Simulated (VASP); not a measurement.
# CuW17S36 (a cell with a defect) in VASP: further runs, part 2 of 2

VASP 6.6.1.

## Step 3: Single point, PBE

The input, INCAR:

```
PREC = Accurate
ENCUT = 520
EDIFF = 1E-6
ISMEAR = -1
SIGMA = 0.01
LREAL = Auto
LASPH = True
NELM = 120
ALGO = Normal
ISIF = 2
LWAVE = False
LCHARG = False
GGA = PE
NELECT = 466.0
NBANDS = 266
GGA_COMPAT = False
```

The input, KPOINTS:

```
Automatic mesh
0
Gamma
  1 1 1
  0.25 0.25 0.25
```

The input, POSCAR:

```
CuW17S36
1.0
    9.3812494643     -0.0000000850      0.0000000000
   -4.6906246585      8.1244003979      0.0000000000
    0.0000000000      0.0000000000     12.1647637133
W S Cu
17 36 1
Direct
    0.1111111089      0.2222222211      0.2500000000
    0.2222222189      0.1111111111      0.7500000000
    0.1111111122      0.5555555578      0.2500000000
    0.2222222189      0.4444444411      0.7500000000
    0.1111111122      0.8888888878      0.2500000000
    0.2222222222      0.7777777778      0.7500000000
    0.4444444422      0.2222222178      0.2500000000
    0.5555555589      0.1111111111      0.7500000000
    0.4444444422      0.5555555578      0.2500000000
    0.4444444422      0.8888888878      0.2500000000
    0.5555555589      0.7777777811      0.7500000000
    0.7777777789      0.2222222211      0.2500000000
    0.8888888889      0.1111111111      0.7500000000
    0.7777777822      0.5555555578      0.2500000000
    0.8888888889      0.4444444411      0.7500000000
    0.7777777789      0.8888888911      0.2500000000
    0.8888888889      0.7777777811      0.7500000000
    0.1111111089      0.2222222211      0.6215924400
    0.2222222189      0.1111111111      0.1215924400
    0.1111111089      0.2222222211      0.8784075600
    0.2222222189      0.1111111111      0.3784075600
    0.1111111122      0.5555555578      0.6215924400
    0.2222222189      0.4444444411      0.1215924400
    0.1111111122      0.5555555578      0.8784075600
    0.2222222189      0.4444444411      0.3784075600
    0.1111111122      0.8888888878      0.6215924400
    0.2222222222      0.7777777778      0.1215924400
    0.1111111122      0.8888888878      0.8784075600
    0.2222222222      0.7777777778      0.3784075600
    0.4444444422      0.2222222178      0.6215924400
    0.5555555589      0.1111111111      0.1215924400
    0.4444444422      0.2222222178      0.8784075600
    0.5555555589      0.1111111111      0.3784075600
    0.4444444422      0.5555555578      0.6215924400
    0.5555555556      0.4444444444      0.1215924400
    0.4444444422      0.5555555578      0.8784075600
    0.5555555556      0.4444444444      0.3784075600
    0.4444444422      0.8888888878      0.6215924400
    0.5555555589      0.7777777811      0.1215924400
    0.4444444422      0.8888888878      0.8784075600
    0.5555555589      0.7777777811      0.3784075600
    0.7777777789      0.2222222211      0.6215924400
    0.8888888889      0.1111111111      0.1215924400
    0.7777777789      0.2222222211      0.8784075600
    0.8888888889      0.1111111111      0.3784075600
    0.7777777822      0.5555555578      0.6215924400
    0.8888888889      0.4444444411      0.1215924400
    0.7777777822      0.5555555578      0.8784075600
    0.8888888889      0.4444444411      0.3784075600
    0.7777777789      0.8888888911      0.6215924400
    0.8888888889      0.7777777811      0.1215924400
    0.7777777789      0.8888888911      0.8784075600
    0.8888888889      0.7777777811      0.3784075600
    0.5555555556      0.4444444444      0.7500000000
```

Potentials or basis: VASP PAW PBE potentials, release 64 (W_sv, S, Cu).

The run is started by

```console
$ cat potpaw_PBE.64/W_sv/POTCAR potpaw_PBE.64/S/POTCAR potpaw_PBE.64/Cu/POTCAR > POTCAR
$ mpirun -np 1 vasp_std > vasp.out
```

OUTCAR:

```text
PREC = Accurate
   ENCUT = 520
   EDIFF = 1E-6
   ISMEAR = -1
   LREAL = Auto
   LASPH = True
   NELM = 120
   ISIF = 2
   GGA = PE
   NELECT = 466.0

 ion  position               nearest neighbor table
   1  0.111  0.222  0.250-  19 2.39  21 2.39  43 2.39  45 2.39  23 2.39  25 2.39  12 3.13  16 3.13
                             7 3.13   5 3.13   9 3.13   3 3.13
   2  0.222  0.111  0.750-  18 2.39  20 2.39  30 2.39  32 2.39  26 2.39  28 2.39  13 3.13   4 3.13
                            17 3.13   6 3.13  54 3.13   8 3.13
   3  0.111  0.556  0.250-  27 2.39  29 2.39  47 2.39  49 2.39  23 2.39  25 2.39   9 3.13  14 3.13
                             5 3.13  10 3.13  12 3.13   1 3.13
   4  0.222  0.444  0.750-  18 2.39  20 2.39  34 2.39  36 2.39  22 2.39  24 2.39  15 3.13   2 3.13
                            13 3.13  54 3.13   6 3.13  11 3.13
   5  0.111  0.889  0.250-  27 2.39  29 2.39  51 2.39  53 2.39  19 2.39  21 2.39  10 3.13   3 3.13
                             7 3.13  14 3.13  16 3.13   1 3.13
   6  0.222  0.778  0.750-  26 2.39  28 2.39  38 2.39  40 2.39  22 2.39  24 2.39  17 3.13   2 3.13
                            15 3.13   8 3.13  11 3.13   4 3.13
   7  0.444  0.222  0.250-  19 2.39  21 2.39  31 2.39  33 2.39  35 2.39  37 2.39  10 3.13   5 3.13
[... 336 lines left out ...]
      2     -66.9820      2.00000
      3     -66.9810      2.00000
      4     -66.9726      2.00000
      5     -66.9719      2.00000
      6     -66.9695      2.00000
[... 237 lines left out ...]
    244       9.6705      0.00000
    245       9.7033      0.00000
 [bands above 245 left out]

------------------------ aborting loop because EDIFF is reached ----------------------------------------

  FORCE on cell =-STRESS in cart. coord.  units (eV):
  Direction    XX          YY          ZZ          XY          YZ          ZX
  --------------------------------------------------------------------------------------
  -------------------------------------------------------------------------------------
  Total       63.1409504     63.1409504     64.2442200      0.0000000      0.0000000     -0.0000000
  in kB      109.1103673    109.1103673    111.0168662      0.0000000      0.0000000     -0.0000000
  external PRESSURE =     109.7458670 kB  Pullay stress =       0.0000000 kB

 VOLUME and BASIS-vectors are now :
 -----------------------------------------------------------------------------
  energy-cutoff  :      520.00
  volume of cell :      927.16
      direct lattice vectors                 reciprocal lattice vectors
     9.381249464 -0.000000085  0.000000000     0.106595610  0.061543003  0.000000000
    -4.690624658  8.124400398  0.000000000     0.000000001  0.123086007  0.000000000
     0.000000000  0.000000000 12.164763713     0.000000000  0.000000000  0.082204638

 POSITION                                       TOTAL-FORCE (eV/Angst)
 -----------------------------------------------------------------------------------
      0.00000      1.80542      3.04119         0.003269      0.001888      0.000000
      1.56354      0.90271      9.12357         0.317030     -0.326099      0.000000
     -1.56354      4.51356      3.04119        -0.000000     -0.029339      0.000000
      0.00000      3.61084      9.12357        -0.123896      0.437605      0.000000
     -3.12708      7.22169      3.04119        -0.025409      0.014670      0.000000
     -1.56354      6.31898      9.12357         0.000000     -0.000000      0.000000
[... 46 lines left out ...]
      4.69062      6.31898      4.60324         0.005249     -0.016659      0.628619
      3.12708      3.61084      9.12357         0.000000     -0.000000      0.000000
 -----------------------------------------------------------------------------------
    total drift:                               -0.000001      0.000001     -0.000000

  FREE ENERGIE OF THE ION-ELECTRON SYSTEM (eV)
  ---------------------------------------------------
  free  energy   TOTEN  =      -401.1714396868 eV

  energy  without entropy=     -401.1443782034  energy(sigma->0) =     -401.15790895
```

OSZICAR:

```text
N       E                     dE             d eps       ncg     rms          rms(c)
DAV:   1     0.558735029658E+04    0.55874E+04   -0.24486E+05   564   0.179E+03
DAV:   2     0.280251041707E+03   -0.53071E+04   -0.51510E+04   564   0.504E+02
DAV:   3    -0.381928726842E+03   -0.66218E+03   -0.62740E+03   670   0.160E+02
[... 13 lines left out ...]
DAV:  76    -0.401171451975E+03    0.32021E-05   -0.24494E-05   672   0.231E-02    0.947E-02
DAV:  77    -0.401171446044E+03    0.59305E-05   -0.53914E-06   560   0.470E-03    0.714E-02
DAV:  78    -0.401171441529E+03    0.45154E-05   -0.22947E-06   392   0.616E-03    0.505E-02
DAV:  79    -0.401171440343E+03    0.11864E-05   -0.17409E-06   320   0.304E-03    0.428E-02
DAV:  80    -0.401171439687E+03    0.65568E-06   -0.12456E-06   360   0.632E-03
   1 F= -.40117144E+03 E0= -.40115791E+03  d E =-.270615E-01
```

stdout:

```text
POSCAR found type information on POSCAR W S Cu
 POSCAR found :  3 types and      54 ions
 scaLAPACK will be used
 LDA part: xc-table for (Slater+PW92), standard interpolation
 POSCAR, INCAR and KPOINTS ok, starting setup
 FFT: planning ... GRIDC
 FFT: planning ... GRID_SOFT
 FFT: planning ... GRID
 WAVECAR not read
 entering main loop
 the old and the new charge density differ
 old charge density:   465.00000 new  466.00000
    0.119E+02
```

Wall time 58 min (1 thread of Intel Xeon 8259CL, shared host); peak memory 0.98 GiB.

Results:

* Free energy: -401.1714 eV
* Largest force: 0.696 eV/Å

Forces in eV/Å, atoms in the order of the input:
```
W    0.003  0.002  0.000
W    0.317 -0.326  0.000
W    0.000 -0.029  0.000
W   -0.124  0.438  0.000
W   -0.025  0.015  0.000
W    0.000  0.000  0.000
W    0.000 -0.021  0.000
W   -0.317 -0.326  0.000
W   -0.018  0.011  0.000
W    0.025  0.015  0.000
W   -0.441 -0.112  0.000
W   -0.003  0.002  0.000
W    0.000  0.000  0.000
W    0.018  0.011  0.000
W    0.124  0.438  0.000
W    0.000 -0.004  0.000
W    0.441 -0.112  0.000
S    0.117  0.067 -0.557
S    0.017  0.004 -0.629
S    0.117  0.067  0.557
S    0.017  0.004  0.629
S    0.000  0.029 -0.617
S    0.012  0.013 -0.629
S    0.000  0.029  0.617
S    0.012  0.013  0.629
S    0.026 -0.015 -0.617
S    0.000  0.000 -0.648
S    0.026 -0.015  0.617
S    0.000  0.000  0.648
S    0.000 -0.581 -0.383
S   -0.017  0.004 -0.629
S    0.000 -0.581  0.383
S   -0.017  0.004  0.629
S   -0.504  0.291 -0.383
S    0.000  0.000 -0.611
S   -0.504  0.291  0.383
S    0.000  0.000  0.611
S   -0.026 -0.015 -0.617
S   -0.005 -0.017 -0.629
S   -0.026 -0.015  0.617
S   -0.005 -0.017  0.629
S   -0.117  0.067 -0.557
S    0.000  0.000 -0.603
S   -0.117  0.067  0.557
S    0.000  0.000  0.603
S    0.504  0.291 -0.383
S   -0.012  0.013 -0.629
S    0.504  0.291  0.383
S   -0.012  0.013  0.629
S    0.000 -0.135 -0.557
S    0.005 -0.017 -0.629
S    0.000 -0.135  0.557
S    0.005 -0.017  0.629
Cu   0.000  0.000  0.000
```

Levels at points of the mesh, in eV from the Fermi level:
```csv
k point,band 230,band 231,band 232,band 233,band 234,band 235,band 236,band 237
"(0.25, 0.25, 0.25)",-0.97,-0.43,-0.05,-0.01,0.01,0.27,1.09,1.15
```

Caveat: the k points lie up to 0.77 Å⁻¹ apart; the cell carries a net charge on a neutralising background, which shifts energy and pressure; the cell is charged against a uniform background, so pressure and absolute levels hang on convention; spin-orbit coupling is left out, which moves the levels of the heavy elements.
